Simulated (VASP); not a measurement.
# BN (P6_3/mmc) in VASP: a series of runs, part 4 of 4

VASP 6.6.1.

**6. Vibrations by perturbation theory, LDA (8.88 Å³/atom)**

This run uses another cell than the first one, of 8.88 Å³/atom.

The input, INCAR:

```
PREC = Accurate ; ENCUT = 520
EDIFF = 1E-8 ; ISMEAR = 0
SIGMA = 0.01 ; LREAL = F
LASPH = T ; NELM = 60
ALGO = Normal ; ISIF = 2
LWAVE = F ; LCHARG = F
NBANDS = 16 ; IBRION = 8
NSW = 1
```

The input, KPOINTS:

```
Automatic mesh
0
Gamma
  8 8 4
```

The input, POSCAR:

```
BN
1.0
    2.5054250987      0.0000000000      0.0000000000
   -1.2527125494      2.1697617828      0.0000000000
    0.0000000000      0.0000000000      6.5374991151
B N
2 2
Direct
    0.3333333333      0.6666666667      0.2500000000
    0.6666666667      0.3333333333      0.7500000000
    0.3333333333      0.6666666667      0.7500000000
    0.6666666667      0.3333333333      0.2500000000
```

Potentials or basis: VASP PAW LDA potentials, release 64 (B, N).

Launch:

```
cat potpaw_LDA.64/B/POTCAR potpaw_LDA.64/N/POTCAR > POTCAR
mpirun -np 1 vasp_std > vasp.out
```

OUTCAR:

```text
PREC = Accurate
   ENCUT = 520
   EDIFF = 1E-8
   ISMEAR = 0
   LREAL = F
   LASPH = T
   NELM = 60
   ISIF = 2
   IBRION = 8
   NSW = 1

 ion  position               nearest neighbor table
   1  0.333  0.667  0.250-   4 1.45   4 1.45   4 1.45
   2  0.667  0.333  0.750-   3 1.45   3 1.45   3 1.45
   3  0.333  0.667  0.750-   2 1.45   2 1.45   2 1.45
   4  0.667  0.333  0.250-   1 1.45   1 1.45   1 1.45

  LATTYP: Found a hexagonal cell.
 ALAT       =     2.5054250987
 C/A-ratio  =     2.6093372811

  Lattice vectors:

 A1 = (   2.5054250987,   0.0000000000,   0.0000000000)
 A2 = (  -1.2527125494,   2.1697617828,   0.0000000000)
 A3 = (   0.0000000000,   0.0000000000,   6.5374991151)

Analysis of symmetry for initial positions (statically):
=====================================================================
 Subroutine PRICEL returns:
 Original cell was already a primitive cell.

 Routine SETGRP: Setting up the symmetry group for a
 hexagonal supercell.

 Subroutine GETGRP returns: Found 24 space group operations
 (whereof 12 operations were pure point group operations)
 out of a pool of 24 trial point group operations.

The static configuration has the point symmetry D_3d.
 The point group associated with its full space group is D_6h.

Analysis of symmetry for dynamics (positions and initial velocities):
=====================================================================
 Subroutine PRICEL returns:
 Original cell was already a primitive cell.

 Routine SETGRP: Setting up the symmetry group for a
 hexagonal supercell.

 Subroutine GETGRP returns: Found 24 space group operations
 (whereof 12 operations were pure point group operations)
 out of a pool of 24 trial point group operations.

The dynamic configuration has the point symmetry D_3d.
 The point group associated with its full space group is D_6h.

 Subroutine INISYM returns: Found 24 space group operations
 (whereof 12 operations are pure point group operations),
 and found     1 'primitive' translations

----------------------------------------------------------------------------------------

                                     Primitive cell

  volume of cell :      35.5390

  direct lattice vectors                    reciprocal lattice vectors
[... 615 lines left out ...]
  external PRESSURE =     -44.7031470 kB  Pullay stress =       0.0000000 kB

 VOLUME and BASIS-vectors are now :
 -----------------------------------------------------------------------------
  energy-cutoff  :      520.00
  volume of cell :       35.54
      direct lattice vectors                 reciprocal lattice vectors
     2.505425099  0.000000000  0.000000000     0.399133864  0.230440044  0.000000000
    -1.252712549  2.169761783  0.000000000     0.000000000  0.460880087  0.000000000
     0.000000000  0.000000000  6.537499115     0.000000000  0.000000000  0.152963692

 POSITION                                       TOTAL-FORCE (eV/Angst)
 -----------------------------------------------------------------------------------
     -0.00000      1.44651      1.63437         0.000000      0.000000      0.000000
      1.25271      0.72325      4.90312        -0.000000      0.000000      0.000000
     -0.00000      1.44651      4.90312        -0.000000     -0.000000      0.000000
      1.25271      0.72325      1.63437         0.000000      0.000000      0.000000
 -----------------------------------------------------------------------------------
    total drift:                               -0.000000      0.000000      0.000000

  FREE ENERGIE OF THE ION-ELECTRON SYSTEM (eV)
  ---------------------------------------------------
  free  energy   TOTEN  =       -38.5721805095 eV

  energy  without entropy=      -38.5721805095  energy(sigma->0) =      -38.57218051

[... ionic steps 2 to 9 ...]

--------------------------------------- Ionic step       10  -------------------------------------------

------------------------ aborting loop because EDIFF is reached ----------------------------------------

[... ionic steps 11 to 11 ...]

--------------------------------------- Ionic step       12  -------------------------------------------

 Free energy of the ion-electron system (eV)
  ---------------------------------------------------
  ---------------------------------------------------
  free energy    TOTEN  =        -0.26440199 eV

  energy without entropy =       -0.26440199

------------------------ aborting loop because EDIFF is reached ----------------------------------------

 INTERNAL STRAIN TENSOR  FOR ION    3  DIRECTION 3   (eV/Angst):
 -----------------------------------------------------------------------------
     0.00133 -0.00000 -0.00000
     0.00000  0.00133 -0.00000
     0.00000  0.00000 -0.00193

 INTERNAL STRAIN TENSOR FOR ION    4 for displacements in x,y,z  (eV/Angst):
          X           Y           Z          XY          YZ          ZX
  --------------------------------------------------------------------------------
  x    -0.00000     0.00000     0.00000    12.04831     0.00000     0.00000
  y    12.04831   -12.04831     0.00000     0.00000     0.00000     0.00000
  z    -0.00000    -0.00000     0.00000     0.00000     0.00000    -0.00000

 SECOND DERIVATIVES (NOT SYMMETRIZED)
 ------------------------------------
               1X          1Y          1Z          2X          2Y          2Z          3X          3Y          3Z          4X          4Y          4Z
  1X   -40.629307    0.000000    0.000000    0.001377   -0.000000    0.000000    0.018953   -0.000000    0.000000   40.608977   -0.000000    0.000000
  1Y     0.000000  -40.629307    0.000000   -0.000000    0.001377    0.000000   -0.000000    0.018953    0.000000   -0.000000   40.608977    0.000000
  1Z     0.000000    0.000000  -13.888159    0.000000    0.000000    1.046941   -0.000000    0.000000   -0.901749    0.000000    0.000000   13.742967
  2X     0.001377   -0.000000    0.000000  -40.629307    0.000000    0.000000   40.608977   -0.000000    0.000000    0.018953   -0.000000    0.000000
  2Y    -0.000000    0.001377    0.000000    0.000000  -40.629307    0.000000   -0.000000   40.608977    0.000000   -0.000000    0.018953    0.000000
  2Z     0.000000    0.000000    1.046941    0.000000    0.000000  -13.888159    0.000000    0.000000   13.742967   -0.000000    0.000000   -0.901749
  3X     0.019146   -0.000000    0.000000   40.615047   -0.000000    0.000000  -40.697805    0.000000    0.000000    0.063611   -0.000000    0.000000
  3Y    -0.000000    0.019146    0.000000   -0.000000   40.615047    0.000000    0.000000  -40.697805    0.000000   -0.000000    0.063611    0.000000
  3Z    -0.000000    0.000000   -0.889759   -0.000000    0.000000   13.728445    0.000000   -0.000000  -14.075858    0.000000    0.000000    1.237171
  4X    40.615047   -0.000000    0.000000    0.019146   -0.000000    0.000000    0.063611   -0.000000    0.000000  -40.697805    0.000000    0.000000
  4Y    -0.000000   40.615047    0.000000   -0.000000    0.019146    0.000000   -0.000000    0.063611    0.000000    0.000000  -40.697805    0.000000
  4Z    -0.000000    0.000000   13.728445   -0.000000    0.000000   -0.889759    0.000000    0.000000    1.237171    0.000000   -0.000000  -14.075858

 Eigenvectors and eigenvalues of the dynamical matrix
 ----------------------------------------------------

   1 f  =   40.348725 THz   253.518514 2PiTHz 1345.888585 cm-1   166.868842 meV
             X         Y         Z           dx          dy          dz
     -0.000000  1.446508  1.634375     0.211581   -0.486888    0.000000
      1.252713  0.723254  4.903124    -0.211581    0.486888    0.000000
     -0.000000  1.446508  4.903124     0.186160   -0.428390   -0.000000
      1.252713  0.723254  1.634375    -0.186160    0.428390    0.000000
[... 71 lines left out ...]
  12 f/i=    0.001542 THz     0.009688 2PiTHz    0.051434 cm-1     0.006377 meV
             X         Y         Z           dx          dy          dz
     -0.000000  1.446508  1.634375    -0.454337    0.107027   -0.000000
      1.252713  0.723254  4.903124    -0.454337    0.107027   -0.000000
     -0.000000  1.446508  4.903124    -0.517001    0.121789   -0.000000
      1.252713  0.723254  1.634375    -0.517001    0.121789   -0.000000

--------------------------------------------------------------------------------------------------------

 ELASTIC MODULI CONTR FROM IONIC RELAXATION (kBar)
 Direction    XX          YY          ZZ          XY          YZ          ZX
 --------------------------------------------------------------------------------
 XX        -392.2356    392.2356     -0.0000      0.0000      0.0000     -0.0000
 YY         392.2356   -392.2356      0.0000      0.0000      0.0000      0.0000
 ZZ          -0.0000      0.0000     -0.0000      0.0000      0.0000      0.0000
 XY           0.0000      0.0000      0.0000   -392.2356      0.0000     -0.0000
 YZ           0.0000      0.0000      0.0000      0.0000      0.0000      0.0000
 ZX          -0.0000      0.0000      0.0000     -0.0000      0.0000     -0.0000
 --------------------------------------------------------------------------------
```

Wall time 1.8 min (1 thread of AMD EPYC 9R45 (Zen 5), shared host); peak memory 0.23 GiB.

Results:

```yaml
Highest_phonon_frequency_at_Γ_LO-TO_splitting_left_out: 1346 cm⁻¹
```

Phonon frequencies in cm⁻¹ (negative: imaginary):
```
              q point                                  frequencies
(0.000, 0.000, 0.000)  0 0 0 48 48 104 757 814 1346 1346 1346 1346
```

Caveat: the k points lie up to 0.36 Å⁻¹ apart; the cell stands under pressure or tension, which shifts response properties.
